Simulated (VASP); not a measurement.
# Al4B3Sb (I-42m) in VASP: single point with PBE

Aim: the single point of Al4B3Sb with PBE.

Program: VASP 6.6.1. These are calculated values, not measurements. Logs are shortened: lines on timing, memory, paths and dates and some standing lists are left out, and cuts for length are marked.

## Step 1: The cell of the first run

It takes space group I-42m (No. 121, tetragonal). The conventional cell has a = 5.431 Å, b = 5.431 Å, c = 9.401 Å, α = 90.00°, β = 90.00°, γ = 90.00°. Within 3.0 Å of Al (site symmetry m) lie 3 B at 2.11 to 2.17 Å and 1 Sb at 2.85 Å and 1 Al at 2.95 Å. B (site symmetry -4) has 4 Al at 2.11 Å within 2.8 Å. Within 2.9 Å of B (site symmetry -42m) lie 4 Al at 2.17 Å. Within 3.9 Å of Sb (site symmetry -42m) lie 8 Al at 2.85 to 3.44 Å and 12 B at 3.59 to 3.84 Å.

## Step 2: Single point, PBE

INCAR

```
SYSTEM = Al4B3Sb
PREC = Accurate
ENCUT = 500
EDIFF = 1E-6
ISMEAR = 0
SIGMA = 0.2
LREAL = .False.
LASPH = .True.
NELM = 120
ALGO = Normal
ISIF = 2
LWAVE = .False.
LCHARG = .True.
GGA = PE
LELF = .True.
LVHAR = .True.
NBANDS = 23
GGA_COMPAT = .False.
```

KPOINTS

```
Automatic mesh
0
Gamma
  5 5 5
  0 0 0
```

POSCAR

```
Al4B3Sb
1.0
   -2.7152860791      2.7152860791      4.7003218005
    2.7152860791     -2.7152860791      4.7003218005
    2.7152860791      2.7152860791     -4.7003218005
Al B Sb
4 3 1
Direct
    0.4771363016      0.8608038479      0.0000000000
    0.8608038479      0.4771363016      0.0000000000
    0.1391961521      0.1391961521      0.6163324537
    0.5228636984      0.5228636984      0.3836675463
    0.2500000000      0.7500000000      0.5000000000
    0.7500000000      0.2500000000      0.5000000000
    0.5000000000      0.5000000000      0.0000000000
    0.0000000000      0.0000000000      0.0000000000
```

Potentials or basis: VASP PAW PBE potentials, release 64 (Al, B, Sb).

Run with:

```
> cat potpaw_PBE.64/Al/POTCAR potpaw_PBE.64/B/POTCAR potpaw_PBE.64/Sb/POTCAR > POTCAR
> mpirun -np 1 vasp_std > vasp.out
```

OUTCAR:

```text
SYSTEM = Al4B3Sb
   PREC = Accurate
   ENCUT = 500
   EDIFF = 1E-6
   ISMEAR = 0
   LREAL = .False.
   LASPH = .True.
   NELM = 120
   ISIF = 2
   GGA = PE

 ion  position               nearest neighbor table
   1  0.477  0.861  0.000-   6 2.11   5 2.11   7 2.17   8 2.85   2 2.95   3 3.18   3 3.18   4 3.18
                             4 3.18   8 3.44
   2  0.861  0.477  0.000-   5 2.11   6 2.11   7 2.17   8 2.85   1 2.95   4 3.18   3 3.18   4 3.18
                             3 3.18   8 3.44
   3  0.139  0.139  0.616-   5 2.11   6 2.11   7 2.17   8 2.85   4 2.95   1 3.18   2 3.18   2 3.18
                             1 3.18   8 3.44
   4  0.523  0.523  0.384-   5 2.11   6 2.11   7 2.17   8 2.85   3 2.95   2 3.18   1 3.18   1 3.18
                             2 3.18   8 3.44
   5  0.250  0.750  0.500-   1 2.11   3 2.11   4 2.11   2 2.11
   6  0.750  0.250  0.500-   2 2.11   3 2.11   4 2.11   1 2.11
   7  0.500  0.500  0.000-   1 2.17   2 2.17   3 2.17   4 2.17
   8  0.000  0.000  0.000-   4 2.85   1 2.85   2 2.85   3 2.85   3 3.44   2 3.44   1 3.44   4 3.44

  LATTYP: Found a body centered tetragonal cell.
 ALAT       =     5.4305721582
 C/A-ratio  =     1.7310595140

  Lattice vectors:

 A1 = (  -2.7152860791,   2.7152860791,   4.7003218005)
 A2 = (   2.7152860791,  -2.7152860791,   4.7003218005)
 A3 = (   2.7152860791,   2.7152860791,  -4.7003218005)

Analysis of symmetry for initial positions (statically):
=====================================================================
 Subroutine PRICEL returns:
 Original cell was already a primitive cell.

 Routine SETGRP: Setting up the symmetry group for a
 body centered tetragonal supercell.

 Subroutine GETGRP returns: Found  8 space group operations
 (whereof  8 operations were pure point group operations)
 out of a pool of 16 trial point group operations.

The static configuration has the point symmetry D_2d.

Analysis of symmetry for dynamics (positions and initial velocities):
=====================================================================
 Subroutine PRICEL returns:
 Original cell was already a primitive cell.

 Routine SETGRP: Setting up the symmetry group for a
 body centered tetragonal supercell.

 Subroutine GETGRP returns: Found  8 space group operations
 (whereof  8 operations were pure point group operations)
 out of a pool of 16 trial point group operations.

The dynamic configuration has the point symmetry D_2d.

 Subroutine INISYM returns: Found  8 space group operations
 (whereof  8 operations are pure point group operations),
 and found     1 'primitive' translations

----------------------------------------------------------------------------------------

                                     Primitive cell

  volume of cell :     138.6177

  direct lattice vectors                    reciprocal lattice vectors
    -2.715286079  2.715286079  4.700321801     0.000000000  0.184142660  0.106375695
     2.715286079 -2.715286079  4.700321801     0.184142660  0.000000000  0.106375695
     2.715286079  2.715286079 -4.700321801     0.184142660  0.184142660  0.000000000

  length of vectors
     6.069479550  6.069479550  6.069479550     0.212660075  0.212660075  0.260417047

  position of ions in fractional coordinates (direct lattice)
     0.477136302  0.860803848  0.000000000
     0.860803848  0.477136302  0.000000000
     0.139196152  0.139196152  0.616332454
     0.522863698  0.522863698  0.383667546
     0.250000000  0.750000000  0.500000000
     0.750000000  0.250000000  0.500000000
     0.500000000  0.500000000  0.000000000
     0.000000000  0.000000000  0.000000000

  ion indices of the primitive-cell ions
   primitive index   ion index
                 1           1
                 2           2
                 3           3
                 4           4
                 5           5
                 6           6
                 7           7
                 8           8

----------------------------------------------------------------------------------------

 KPOINTS: Automatic mesh

Automatic generation of k-mesh.
 Grid dimensions read from file:
 generate k-points for:    5    5    5

 Generating k-lattice:

  Cartesian coordinates                     Fractional coordinates (reciprocal lattice)
     0.000000000  0.036828532  0.021275139     0.200000000  0.000000000  0.000000000
     0.036828532  0.000000000  0.021275139     0.000000000  0.200000000  0.000000000
     0.036828532  0.036828532  0.000000000     0.000000000  0.000000000  0.200000000

  Length of vectors
     0.042532015  0.042532015  0.052083409

  Shift w.r.t. Gamma in fractional coordinates (k-lattice)
     0.000000000  0.000000000  0.000000000

 Subroutine IBZKPT returns following result:
 ===========================================

 Found     18 irreducible k-points:

 Following reciprocal coordinates:
            Coordinates               Weight
  0.000000  0.000000  0.000000      1.000000
  0.200000  0.000000 -0.000000      8.000000
  0.400000  0.000000  0.000000      8.000000
  0.200000  0.200000 -0.000000      8.000000
  0.400000  0.200000  0.000000     16.000000
 -0.400000  0.200000 -0.000000     16.000000
[... 10 lines left out ...]
 -0.400000  0.400000  0.400000      4.000000
 -0.400000 -0.400000  0.400000      2.000000
   k-points           NKPTS =     18   k-points in BZ     NKDIM =     18   number of bands    NBANDS=     23
   number of dos      NEDOS =    301   number of ions     NIONS =      8
   total plane-waves  NPLWV = 110592
   dimension x,y,z NGX =    48 NGY =   48 NGZ =   48
   dimension x,y,z NGXF=    96 NGYF=   96 NGZF=   96
   ions per type =               4   3   1
   NGX,Y,Z   is equivalent  to a cutoff of  13.15, 13.15, 13.15 a.u.
   NGXF,Y,Z  is equivalent  to a cutoff of  26.29, 26.29, 26.29 a.u.
 SYSTEM =  Al4B3Sb
   PREC   = accura    normal or accurate (medium, high low for compatibility)
   ISTART =      0    job   : 0-new  1-cont  2-samecut
   ICHARG =      2    charge: 1-file 2-atom 10-const
   ISPIN  =      1    spin polarized calculation?
   LNONCOLLINEAR =      F non collinear calculations
   LSORBIT =      F    spin-orbit coupling
   LASPH  =      T    aspherical Exc in radial PAW
   ENCUT  =  500.0 eV  36.75 Ry    6.06 a.u.  11.07 11.07 11.07*2*pi/ulx,y,z
   NELM   =    120;   NELMIN=  2; NELMDL= -5     # of ELM steps
   EDIFF  = 0.1E-05   stopping-criterion for ELM
   LREAL  =      F    real-space projection
   EDIFFG = 0.1E-04   stopping-criterion for IOM
   NSW    =      0    number of steps for IOM
   IBRION =     -1    ionic relax: 0-MD 1-quasi-New 2-CG
   NFREE  =      0    steps in history (QN), initial steepest desc. (CG)
   ISIF   =      2    stress and relaxation
   ISYM   =      2    0-nonsym 1-usesym 2-fastsym
   POTIM  = 0.5000    time-step for ionic-motion
   TEBEG  =    0.0;   TEEND  =   0.0 temperature during run
   PSTRESS=    0.0 pullay stress
   NELECT =      26.0000    total number of electrons
   NUPDOWN=      -1.0000    fix difference up-down
   EMIN   =  10.00;   EMAX   =-10.00  energy-range for DOS
   EFERMI =   0.00;   METHOD = LEGACY
   ISMEAR =     0;   SIGMA  =   0.20  broadening in eV -4-tet -1-fermi 0-gaus
   EFERMI_NEDOS =   21; number of points for ismear=-14 and -15
   IALGO  =     38    algorithm
   IMIX   =      4    mixing-type and parameters
     AMIX     =   0.40;   BMIX     =  1.00
     AMIX_MAG =   1.60;   BMIX_MAG =  1.00
  volume/ion in A,a.u.               =      17.33       116.93
  Fermi-wavevector in a.u.,A,eV,Ry     =   0.937115  1.770891 11.948433  0.878185
  Thomas-Fermi vector in A             =   2.064194
   LORBIT       =      0    0 simple, 1 ext, 2 COOP (PROOUT), +10 PAW based schemes
   GGA     = PE    functional components
   LHFCALC =     F    Hartree Fock is set to
   AEXX    =    0.0000 exact exchange contribution
   IVDW    =     0    specifies the selected vdW correction
   LEPSILON=     F    determine dielectric tensor
   LRPA    =     F    only Hartree local field effects (RPA)
 non-spin polarized calculation
 Gauss-broadening in eV      SIGMA  =   0.20
  energy-cutoff  :      500.00
  volume of cell :      138.62
 maximum number of plane-waves:      3531
 NGX is ok and might be reduce to    48

 number of electron      26.0000000 magnetization

 Free energy of the ion-electron system (eV)
  ---------------------------------------------------
  ext. energy  EPLUGINS =         0.00000000
  ---------------------------------------------------
  free energy    TOTEN  =       -34.52212468 eV

  energy without entropy =      -34.44314928  energy(sigma->0) =      -34.48263698

 E-fermi :   5.1071     XC(G=0):  -9.6015

 val. band max:        5.1052505338   @ k =   0.4000   0.0000   0.0000
 cond. band min:       5.1289723859   @ k =  -0.2000   0.2000   0.0000
 fundamental gap:      0.0237218520
 Fermi energy:         5.1071360029

 k-point     1 :       0.0000    0.0000    0.0000
  band No.  band energies     occupation
      1      -5.7591      2.00000
      2      -2.2929      2.00000
      3      -1.1868      2.00000
      4      -0.6440      2.00000
      5       0.6077      2.00000
      6       0.6077      2.00000
[... 15 lines left out ...]
     22      12.0055      0.00000
     23      12.2763      0.00000

 k-point     2 :       0.2000    0.0000   -0.0000
  band No.  band energies     occupation
      1      -5.5411      2.00000
      2      -2.6218      2.00000
      3      -1.6883      2.00000
      4      -1.0149      2.00000
      5       0.3266      2.00000
      6       0.7284      2.00000
[... 15 lines left out ...]
     22      11.8295      0.00000
     23      12.0228      0.00000
[... 388 lines left out ...]
     22       9.9340      0.00000
     23      11.1279      0.00000

 k-point    18 :      -0.4000   -0.4000    0.4000
  band No.  band energies     occupation
      1      -4.8667      2.00000
      2      -3.7738      2.00000
      3      -2.1354      2.00000
      4      -1.3561      2.00000
      5      -0.1605      2.00000
      6      -0.1605      2.00000
[... 15 lines left out ...]
     22       9.6751      0.00000
     23      10.2652      0.00000

------------------------ aborting loop because EDIFF is reached ----------------------------------------

  FORCE on cell =-STRESS in cart. coord.  units (eV):
  Direction    XX          YY          ZZ          XY          YZ          ZX
  --------------------------------------------------------------------------------------
  -------------------------------------------------------------------------------------
  Total        0.4298705      0.4298705     -0.1893691      0.0000000      0.0000000      0.0000000
  in kB        4.9685479      4.9685479     -2.1887736      0.0000000      0.0000000      0.0000000
  external PRESSURE =       2.5827741 kB  Pullay stress =       0.0000000 kB

 VOLUME and BASIS-vectors are now :
 -----------------------------------------------------------------------------
  energy-cutoff  :      500.00
  volume of cell :      138.62
      direct lattice vectors                 reciprocal lattice vectors
    -2.715286079  2.715286079  4.700321801     0.000000000  0.184142660  0.106375695
     2.715286079 -2.715286079  4.700321801     0.184142660  0.000000000  0.106375695
     2.715286079  2.715286079 -4.700321801     0.184142660  0.184142660  0.000000000

 POSITION                                       TOTAL-FORCE (eV/Angst)
 -----------------------------------------------------------------------------------
      1.04177     -1.04177      6.28875         0.002890     -0.002890      0.032500
     -1.04177      1.04177      6.28875        -0.002890      0.002890      0.032500
      1.67352      1.67352     -1.58843        -0.002890     -0.002890     -0.032500
      1.04177      1.04177      3.11189         0.002890      0.002890     -0.032500
      2.71529      0.00000      2.35016        -0.000000     -0.000000     -0.000000
      0.00000      2.71529      2.35016        -0.000000     -0.000000      0.000000
      0.00000      0.00000      4.70032        -0.000000     -0.000000     -0.000000
      0.00000      0.00000      0.00000        -0.000000     -0.000000      0.000000
 -----------------------------------------------------------------------------------
    total drift:                               -0.000000     -0.000000     -0.000000

  FREE ENERGIE OF THE ION-ELECTRON SYSTEM (eV)
  ---------------------------------------------------
  free  energy   TOTEN  =       -34.5221246823 eV

  energy  without entropy=      -34.4431492783  energy(sigma->0) =      -34.48263698
```

Run time: 79 s. Hardware: 1 thread of Intel Xeon 8481C, shared host; peak memory 0.34 GiB.

Results:

* Free energy: -34.5221 eV
* Pressure: 0.3 GPa
* Largest force: 0.033 eV/Å
* Band gap on the k mesh: zero (bands 13 and 14 overlap by 0.60 eV)

Forces in eV/Å, atoms in the order of the input:
```
Al   0.003 -0.003  0.033
Al  -0.003  0.003  0.033
Al  -0.003 -0.003 -0.033
Al   0.003  0.003 -0.033
B    0.000  0.000  0.000
B    0.000  0.000  0.000
B    0.000  0.000  0.000
Sb   0.000  0.000  0.000
```

Levels at points of the mesh, in eV from the Fermi level:
| k point | band 11 | band 12 | band 13 | band 14 | band 15 | band 16 |
| --- | --- | --- | --- | --- | --- | --- |
| (0.00, 0.00, 0.00) | -2.02 | -2.02 | -1.22 | 0.80 | 1.59 | 1.59 |

Caveat: semilocal functionals underestimate gaps, and a narrow one can read as zero; spin-orbit coupling is left out, which moves the levels of the heavy elements.

The gap in the log of VASP goes by the Fermi energy; the results here count the filled bands.